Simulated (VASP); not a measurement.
# Li5C (P-6m2) in VASP: further runs

Runs on Li5C. Level: PBE. Tasks: single point, relaxation of cell and atoms.

All numbers are computed with VASP 6.6.1; they aren't measurements. Logs are shortened: lines on timing, memory, paths and dates and some standing lists are left out, and cuts for length are marked.

## Step 1: The cell of the first run

The structure is hexagonal, space group P-6m2 (No. 187). The conventional cell has a = 2.904 Å, b = 2.904 Å, c = 12.850 Å, α = 90.00°, β = 90.00°, γ = 120.00°. Within 3.0 Å of Li (site symmetry 3m) lie 3 C at 2.13 Å and 7 Li at 2.64 to 2.90 Å. Within 3.8 Å of Li (site symmetry 3m) lie 12 Li at 2.90 to 3.12 Å. Within 3.8 Å of Li (site symmetry -6m2) lie 12 Li at 2.90 to 2.98 Å. Within 3.0 Å of C (site symmetry -6m2) lie 6 Li at 2.13 Å and 6 C at 2.90 Å.

The cell was generated, and may not be a known phase.

## Step 2: Single point, PBE

Contents of INCAR:

```
  PREC = Accurate
  ENCUT = 520
  EDIFF = 1E-7
  ISMEAR = 0
  SIGMA = 0.1
  LREAL = False
  LASPH = True
  NELM = 100
  ALGO = Normal
  ISIF = 2
  LWAVE = False
  LCHARG = True
  GGA = PE
  LELF = True
  LVHAR = True
  NBANDS = 18
```

Contents of KPOINTS:

```
Automatic mesh
0
Gamma
  18 18 4
```

Contents of POSCAR:

```
Li5C
1.0
    2.9035623995      0.0000000000      0.0000000000
   -1.4517811998      2.5145587994      0.0000000000
    0.0000000000      0.0000000000     12.8499073824
Li C
5 1
Direct
    0.6666666667      0.3333333333      0.1026270310
    0.0000000000      0.0000000000      0.3078384273
    0.6666666667      0.3333333333      0.5000000000
    0.0000000000      0.0000000000      0.6921615727
    0.6666666667      0.3333333333      0.8973729690
    0.0000000000      0.0000000000      0.0000000000
```

Potentials or basis: VASP PAW PBE potentials, release 64 (Li_sv, C).

Launch:

```sh
$ cat potpaw_PBE.64/Li_sv/POTCAR potpaw_PBE.64/C/POTCAR > POTCAR
$ mpirun -np 1 vasp_std > vasp.out
```

OUTCAR:

```text
PREC = Accurate
   ENCUT = 520
   EDIFF = 1E-7
   ISMEAR = 0
   LREAL = False
   LASPH = True
   NELM = 100
   ISIF = 2
   GGA = PE

 ion  position               nearest neighbor table
   1  0.667  0.333  0.103-   6 2.13   6 2.13   6 2.13
   2  0.000  0.000  0.308-
   3  0.667  0.333  0.500-
   4  0.000  0.000  0.692-
   5  0.667  0.333  0.897-   6 2.13   6 2.13   6 2.13
   6  0.000  0.000  0.000-   1 2.13   5 2.13   1 2.13   5 2.13   1 2.13   5 2.13

  LATTYP: Found a hexagonal cell.
 ALAT       =     2.9035623995
 C/A-ratio  =     4.4255661200

  Lattice vectors:

 A1 = (   2.9035623995,   0.0000000000,   0.0000000000)
 A2 = (  -1.4517811998,   2.5145587994,   0.0000000000)
 A3 = (   0.0000000000,   0.0000000000,  12.8499073824)

Analysis of symmetry for initial positions (statically):
=====================================================================
 Subroutine PRICEL returns:
 Original cell was already a primitive cell.

 Routine SETGRP: Setting up the symmetry group for a
 hexagonal supercell.

 Subroutine GETGRP returns: Found 12 space group operations
 (whereof 12 operations were pure point group operations)
 out of a pool of 24 trial point group operations.

The static configuration has the point symmetry D_3h.

Analysis of symmetry for dynamics (positions and initial velocities):
=====================================================================
 Subroutine PRICEL returns:
 Original cell was already a primitive cell.

 Routine SETGRP: Setting up the symmetry group for a
 hexagonal supercell.

 Subroutine GETGRP returns: Found 12 space group operations
 (whereof 12 operations were pure point group operations)
 out of a pool of 24 trial point group operations.

The dynamic configuration has the point symmetry D_3h.

 Subroutine INISYM returns: Found 12 space group operations
 (whereof 12 operations are pure point group operations),
 and found     1 'primitive' translations

----------------------------------------------------------------------------------------

                                     Primitive cell

  volume of cell :      93.8195

  direct lattice vectors                    reciprocal lattice vectors
     2.903562400  0.000000000  0.000000000     0.344404515  0.198842039  0.000000000
    -1.451781200  2.514558799  0.000000000     0.000000000  0.397684079  0.000000000
     0.000000000  0.000000000 12.849907382     0.000000000  0.000000000  0.077821573

  length of vectors
     2.903562400  2.903562399 12.849907382     0.397684079  0.397684079  0.077821573

  position of ions in fractional coordinates (direct lattice)
     0.666666667  0.333333333  0.102627031
     0.000000000  0.000000000  0.307838427
     0.666666667  0.333333333  0.500000000
     0.000000000  0.000000000  0.692161573
     0.666666667  0.333333333  0.897372969
     0.000000000  0.000000000  0.000000000

  ion indices of the primitive-cell ions
   primitive index   ion index
                 1           1
                 2           2
                 3           3
                 4           4
                 5           5
                 6           6

----------------------------------------------------------------------------------------

 KPOINTS: Automatic mesh

Automatic generation of k-mesh.
 Grid dimensions read from file:
 generate k-points for:   18   18    4

 Generating k-lattice:

  Cartesian coordinates                     Fractional coordinates (reciprocal lattice)
     0.019133584  0.011046780  0.000000000     0.055555556 -0.000000000  0.000000000
     0.000000000  0.022093560  0.000000000     0.000000000  0.055555556  0.000000000
     0.000000000  0.000000000  0.019455393     0.000000000  0.000000000  0.250000000

  Length of vectors
     0.022093560  0.022093560  0.019455393

  Shift w.r.t. Gamma in fractional coordinates (k-lattice)
     0.000000000  0.000000000  0.000000000

 Subroutine IBZKPT returns following result:
 ===========================================

 Found    111 irreducible k-points:

 Following reciprocal coordinates:
            Coordinates               Weight
  0.000000  0.000000  0.000000      1.000000
  0.055556  0.000000  0.000000      6.000000
  0.111111  0.000000  0.000000      6.000000
  0.166667  0.000000  0.000000      6.000000
  0.222222 -0.000000  0.000000      6.000000
  0.277778  0.000000  0.000000      6.000000
[... 16 lines left out ...]
  0.333333  0.111111  0.000000     12.000000
  0.388889  0.111111  0.000000     12.000000
 [... further k-points ...]
   k-points           NKPTS =    111   k-points in BZ     NKDIM =    111   number of bands    NBANDS=     18
   number of dos      NEDOS =    301   number of ions     NIONS =      6
   total plane-waves  NPLWV =  55296
   dimension x,y,z NGX =    24 NGY =   24 NGZ =   96
   dimension x,y,z NGXF=    48 NGYF=   48 NGZF=  192
   ions per type =               5   1
   NGX,Y,Z   is equivalent  to a cutoff of  13.74, 13.74, 12.42 a.u.
   NGXF,Y,Z  is equivalent  to a cutoff of  27.48, 27.48, 24.84 a.u.
 SYSTEM =  unknown system
   PREC   = accura    normal or accurate (medium, high low for compatibility)
   ISTART =      0    job   : 0-new  1-cont  2-samecut
   ICHARG =      2    charge: 1-file 2-atom 10-const
   ISPIN  =      1    spin polarized calculation?
   LNONCOLLINEAR =      F non collinear calculations
   LSORBIT =      F    spin-orbit coupling
   LASPH  =      T    aspherical Exc in radial PAW
   ENCUT  =  520.0 eV  38.22 Ry    6.18 a.u.   5.40  5.40 23.89*2*pi/ulx,y,z
   NELM   =    100;   NELMIN=  2; NELMDL= -5     # of ELM steps
   EDIFF  = 0.1E-06   stopping-criterion for ELM
   LREAL  =      F    real-space projection
   EDIFFG = 0.1E-05   stopping-criterion for IOM
   NSW    =      0    number of steps for IOM
   IBRION =     -1    ionic relax: 0-MD 1-quasi-New 2-CG
   NFREE  =      0    steps in history (QN), initial steepest desc. (CG)
   ISIF   =      2    stress and relaxation
   ISYM   =      2    0-nonsym 1-usesym 2-fastsym
   POTIM  = 0.5000    time-step for ionic-motion
   TEBEG  =    0.0;   TEEND  =   0.0 temperature during run
   PSTRESS=    0.0 pullay stress
   NELECT =      19.0000    total number of electrons
   NUPDOWN=      -1.0000    fix difference up-down
   EMIN   =  10.00;   EMAX   =-10.00  energy-range for DOS
   EFERMI =   0.00;   METHOD = LEGACY
   ISMEAR =     0;   SIGMA  =   0.10  broadening in eV -4-tet -1-fermi 0-gaus
   EFERMI_NEDOS =   21; number of points for ismear=-14 and -15
   IALGO  =     38    algorithm
   IMIX   =      4    mixing-type and parameters
     AMIX     =   0.40;   BMIX     =  1.00
     AMIX_MAG =   1.60;   BMIX_MAG =  1.00
  volume/ion in A,a.u.               =      15.64       105.52
  Fermi-wavevector in a.u.,A,eV,Ry     =   0.961380  1.816745 12.575203  0.924251
  Thomas-Fermi vector in A             =   2.090747
   LORBIT       =      0    0 simple, 1 ext, 2 COOP (PROOUT), +10 PAW based schemes
   GGA     = PE    functional components
   LHFCALC =     F    Hartree Fock is set to
   AEXX    =    0.0000 exact exchange contribution
   IVDW    =     0    specifies the selected vdW correction
   LEPSILON=     F    determine dielectric tensor
   LRPA    =     F    only Hartree local field effects (RPA)
 non-spin polarized calculation
 Gauss-broadening in eV      SIGMA  =   0.10
  energy-cutoff  :      520.00
  volume of cell :       93.82
 maximum number of plane-waves:      2580
 NGX is ok and might be reduce to    24

 number of electron      18.9999998 magnetization

 Free energy of the ion-electron system (eV)
  ---------------------------------------------------
  ext. energy  EPLUGINS =         0.00000000
  ---------------------------------------------------
  free energy    TOTEN  =       -15.69561010 eV

  energy without entropy =      -15.68549934  energy(sigma->0) =      -15.69055472

 E-fermi :   1.1163     XC(G=0):  -7.7793

 val. band max:        1.1152609557   @ k =   0.1667   0.0000   0.5000
 cond. band min:       1.1316976940   @ k =   0.2222   0.0556   0.0000
 fundamental gap:      0.0164367382
 Fermi energy:         1.1162892515

 k-point     1 :       0.0000    0.0000    0.0000
  band No.  band energies     occupation
      1     -45.3845      2.00000
      2     -45.3840      2.00000
      3     -45.2156      2.00000
      4     -43.6336      2.00000
      5     -43.6150      2.00000
      6      -9.1843      2.00000
[... 10 lines left out ...]
     17      13.3787      0.00000
     18      13.4688      0.00000

 k-point     2 :       0.0556    0.0000    0.0000
  band No.  band energies     occupation
      1     -45.3838      2.00000
      2     -45.3834      2.00000
      3     -45.2149      2.00000
      4     -43.6329      2.00000
      5     -43.6143      2.00000
      6      -9.1388      2.00000
[... 10 lines left out ...]
     17      13.4467      0.00000
     18      13.4861      0.00000

 k-point     3 :       0.1111    0.0000    0.0000
  band No.  band energies     occupation
      1     -45.3819      2.00000
      2     -45.3815      2.00000
      3     -45.2131      2.00000
      4     -43.6306      2.00000
      5     -43.6121      2.00000
      6      -9.0035      2.00000
[... 10 lines left out ...]
     17      13.2115      0.00000
     18      13.2500      0.00000

 k-point     4 :       0.1667    0.0000    0.0000
  band No.  band energies     occupation
      1     -45.3789      2.00000
      2     -45.3785      2.00000
      3     -45.2102      2.00000
      4     -43.6272      2.00000
      5     -43.6089      2.00000
      6      -8.7821      2.00000
[... 375 lines left out ...]
      4     -43.6132      2.00000
      5     -43.5960      2.00000
      6      -7.6038      2.00000
[... 10 lines left out ...]
     17       8.6137      0.00000
     18       8.6586      0.00000

 k-point    23 :       0.3333    0.1111    0.0000
  band No.  band energies     occupation
      1     -45.3640      2.00000
      2     -45.3640      2.00000
      3     -45.1958      2.00000
      4     -43.6099      2.00000
      5     -43.5930      2.00000
      6      -7.2180      2.00000
[... 10 lines left out ...]
     17       7.7309      0.00000
     18       8.0291      0.00000

 k-point    24 :       0.3889    0.1111    0.0000
  band No.  band energies     occupation
      1     -45.3622      2.00000
      2     -45.3622      2.00000
      3     -45.1941      2.00000
      4     -43.6079      2.00000
      5     -43.5910      2.00000
      6      -6.9179      2.00000
[... 10 lines left out ...]
     17       7.2079      0.00000
     18       7.8990      0.00000

 [... further k-points ...]

------------------------ aborting loop because EDIFF is reached ----------------------------------------

  FORCE on cell =-STRESS in cart. coord.  units (eV):
  Direction    XX          YY          ZZ          XY          YZ          ZX
  --------------------------------------------------------------------------------------
  -------------------------------------------------------------------------------------
  Total       -0.0358969     -0.0358969     -0.0517171      0.0000000      0.0000000      0.0000000
  in kB       -0.6130191     -0.6130191     -0.8831852      0.0000000      0.0000000      0.0000000
  external PRESSURE =      -0.7030744 kB  Pullay stress =       0.0000000 kB

 VOLUME and BASIS-vectors are now :
 -----------------------------------------------------------------------------
  energy-cutoff  :      520.00
  volume of cell :       93.82
      direct lattice vectors                 reciprocal lattice vectors
     2.903562400  0.000000000  0.000000000     0.344404515  0.198842039  0.000000000
    -1.451781200  2.514558799  0.000000000     0.000000000  0.397684079  0.000000000
     0.000000000  0.000000000 12.849907382     0.000000000  0.000000000  0.077821573

 POSITION                                       TOTAL-FORCE (eV/Angst)
 -----------------------------------------------------------------------------------
      1.45178      0.83819      1.31875        -0.000000      0.000000      0.006139
      0.00000      0.00000      3.95570         0.000000      0.000000      0.001285
      1.45178      0.83819      6.42495        -0.000000      0.000000      0.000000
      0.00000      0.00000      8.89421         0.000000      0.000000     -0.001285
      1.45178      0.83819     11.53116        -0.000000     -0.000000     -0.006139
      0.00000      0.00000      0.00000         0.000000      0.000000      0.000000
 -----------------------------------------------------------------------------------
    total drift:                               -0.000000      0.000000      0.000000

  FREE ENERGIE OF THE ION-ELECTRON SYSTEM (eV)
  ---------------------------------------------------
  free  energy   TOTEN  =       -15.6956100980 eV

  energy  without entropy=      -15.6854993352  energy(sigma->0) =      -15.69055472
```

Wall time 3.3 min (1 thread of Intel Xeon Platinum 8488C (Sapphire Rapids), shared host); peak memory 0.3 GiB.

What came out:

| Item | Value |
| --- | --- |
| Free energy | -15.6956 eV |
| Largest force | 0.006 eV/Å |
| Band gap on the k mesh | zero (an odd number of electrons rules out a gap without spin polarisation) |

Forces in eV/Å, atoms in the order of the input:
```
Li   0.000  0.000  0.006
Li   0.000  0.000  0.001
Li   0.000  0.000  0.000
Li   0.000  0.000 -0.001
Li   0.000  0.000 -0.006
C    0.000  0.000  0.000
```

Caveat: the cutoff is under 1.25 times the usual one of these potentials, so pressure, stress and relaxed cells hold a basis-set (Pulay) error.

## Step 3: Relaxation of cell and atoms, PBE

This run uses another cell than the first one, of 15.57 Å³/atom.

Contents of INCAR:

```
ALGO = Normal
EDIFF = 1E-6
EDIFFG = -0.01
ENCUT = 600
GGA = PE
IBRION = 2
ISIF = 3
ISMEAR = 0
LASPH = True
LCHARG = False
LREAL = False
LWAVE = False
NELM = 100
NSW = 100
PREC = Accurate
SIGMA = 0.1
```

Contents of KPOINTS:

```
k-points
0
Gamma
  18 18 4
```

Contents of POSCAR:

```
Li5C
1.0
    2.8470194836      0.0000000000      0.0000000000
   -1.4235097418      2.4655911979      0.0000000000
    0.0000000000      0.0000000000     13.3095799405
Li C
5 1
Direct
    0.6666666667      0.3333333333      0.1038451024
    0.0000000000      0.0000000000      0.3090827822
    0.6666666667      0.3333333333      0.5000000000
    0.0000000000      0.0000000000      0.6909172178
    0.6666666667      0.3333333333      0.8961548976
    0.0000000000      0.0000000000      0.0000000000
```

Potentials or basis: VASP PAW PBE potentials, release 64 (Li_sv, C).

Launch:

```sh
$ cat potpaw_PBE.64/Li_sv/POTCAR potpaw_PBE.64/C/POTCAR > POTCAR
$ mpirun -np 1 vasp_std > vasp.out
```

OUTCAR:

```text
EDIFF = 1E-6
   EDIFFG = -0.01
   ENCUT = 600
   GGA = PE
   IBRION = 2
   ISIF = 3
   ISMEAR = 0
   LASPH = True
   LREAL = False
   NELM = 100
   NSW = 100
   PREC = Accurate

 ion  position               nearest neighbor table
   1  0.667  0.333  0.104-   6 2.15   6 2.15   6 2.15
   2  0.000  0.000  0.309-
   3  0.667  0.333  0.500-
   4  0.000  0.000  0.691-
   5  0.667  0.333  0.896-   6 2.15   6 2.15   6 2.15
   6  0.000  0.000  0.000-   1 2.15   5 2.15   1 2.15   5 2.15   1 2.15   5 2.15

  LATTYP: Found a hexagonal cell.
 ALAT       =     2.8470194836
 C/A-ratio  =     4.6749170552

  Lattice vectors:

 A1 = (   2.8470194836,   0.0000000000,   0.0000000000)
 A2 = (  -1.4235097418,   2.4655911979,   0.0000000000)
 A3 = (   0.0000000000,   0.0000000000,  13.3095799405)

Analysis of symmetry for initial positions (statically):
[... 410 lines left out ...]
      7      -2.3381      2.00000
      8      -1.9852      2.00000
      9      -0.6201      2.00000
     10      -0.5167      2.00000
     11       1.3969      0.00037
     12       4.0652      0.00000
     13       4.0652      0.00000
[... 354 lines left out ...]
  band No.  band energies     occupation
      1     -45.3116      2.00000
      2     -45.3115      2.00000
      3     -45.1409      2.00000
      4     -43.5723      2.00000
      5     -43.5556      2.00000
      6      -6.8892      2.00000
      7      -1.5147      2.00000
      8       0.3083      2.00000
      9       1.0744      1.68354
     10       1.8269      0.00000
     11       1.9605      0.00000
     12       2.6606      0.00000
     13       4.5950      0.00000

 [... further k-points ...]

------------------------ aborting loop because EDIFF is reached ----------------------------------------

  FORCE on cell =-STRESS in cart. coord.  units (eV):
  Direction    XX          YY          ZZ          XY          YZ          ZX
  --------------------------------------------------------------------------------------
  -------------------------------------------------------------------------------------
  Total       -0.0038475     -0.0038475     -0.0001370      0.0000000      0.0000000      0.0000000
  in kB       -0.0662581     -0.0662581     -0.0023594      0.0000000      0.0000000      0.0000000
  external PRESSURE =      -0.0449585 kB  Pullay stress =       0.0000000 kB
[... 21 lines left out ...]
  FREE ENERGIE OF THE ION-ELECTRON SYSTEM (eV)
  ---------------------------------------------------
  free  energy   TOTEN  =       -15.6959662805 eV

  energy  without entropy=      -15.6859700242  energy(sigma->0) =      -15.69096815

 reached required accuracy - stopping structural energy minimisation
```

OSZICAR:

```text
N       E                     dE             d eps       ncg     rms          rms(c)
DAV:   1     0.812485311862E+02    0.81249E+02   -0.94580E+03  2886   0.157E+03
DAV:   2     0.384820787050E+01   -0.77400E+02   -0.73779E+02  3424   0.314E+02
DAV:   3    -0.174483257799E+02   -0.21297E+02   -0.20636E+02  5300   0.855E+01
[... 97 lines left out ...]
DAV:   2    -0.156959762321E+02   -0.94624E-04   -0.11724E-03  3138   0.295E-01    0.233E-02
DAV:   3    -0.156959726711E+02    0.35610E-05   -0.16190E-04  4339   0.673E-02    0.133E-02
DAV:   4    -0.156959700108E+02    0.26603E-05   -0.11636E-05  3822   0.188E-02    0.606E-03
DAV:   5    -0.156959665764E+02    0.34344E-05   -0.76428E-07  1753   0.688E-03    0.622E-04
DAV:   6    -0.156959662805E+02    0.29589E-06   -0.29292E-07  1478   0.500E-03
  11 F= -.15695966E+02 E0= -.15690968E+02  d E =-.642121E-04
```

Run time: 15 min. Hardware: 1 thread of Intel Xeon Platinum 8488C (Sapphire Rapids), shared host; peak memory 0.33 GiB.

Results:

| Quantity | Value |
| --- | --- |
| Free energy | -15.6960 eV |
| Relaxed volume | 15.51 Å³/atom |
| Relaxed cell | a = 2.899 Å, b = 2.899 Å, c = 12.784 Å, α = 90.00°, β = 90.00°, γ = 120.00° |
| Space group after relaxing (to 0.1 Å) | P-6m2 (No. 187) |
| Energy gained by relaxing | 2.8 meV/atom |
| Ionic steps | 11 |
| Pressure after relaxing | 0.0 GPa |
| Largest force after relaxing | 0.008 eV/Å |
| Band gap on the k mesh | zero (an odd number of electrons rules out a gap without spin polarisation) |

Forces in eV/Å, atoms in the order of the input:
```
Li   0.000  0.000 -0.008
Li   0.000  0.000 -0.004
Li   0.000  0.000  0.000
Li   0.000  0.000  0.004
Li   0.000  0.000  0.008
C    0.000  0.000  0.000
```

Step by step:
```csv
step,energy change (eV),largest force (eV/Å),pressure (GPa),volume (Å³)
1,0.0000,0.1133,-0.28,93.43
2,-0.0047,0.0675,-0.11,93.06
3,-0.0101,0.0621,0.36,92.08
4,-0.0131,0.0461,0.22,92.58
5,-0.0158,0.0197,-0.04,93.52
6,-0.0159,0.0214,-0.08,93.68
7,-0.0161,0.0199,-0.05,93.51
8,-0.0164,0.0155,0.04,92.97
9,-0.0165,0.0110,-0.01,93.06
10,-0.0165,0.0119,-0.02,93.07
11,-0.0166,0.0077,0.00,93.04
```

Final structure:
```yaml
crystal:
  lattice:
    - [2.89884, 0.00000, 0.00000]
    - [-1.44942, 2.51047, 0.00000]
    - [0.00000, 0.00000, 12.78402]
  atoms:
    - { symbol: Li, position: [0.66667, 0.33333, 0.10329] }
    - { symbol: Li, position: [0.00000, 0.00000, 0.30814] }
    - { symbol: Li, position: [0.66667, 0.33333, 0.50000] }
    - { symbol: Li, position: [0.00000, 0.00000, 0.69186] }
    - { symbol: Li, position: [0.66667, 0.33333, 0.89671] }
    - { symbol: C, position: [0.00000, 0.00000, 0.00000] }
```

Caveat: the cutoff is under 1.25 times the usual one of these potentials, so pressure, stress and relaxed cells hold a basis-set (Pulay) error.
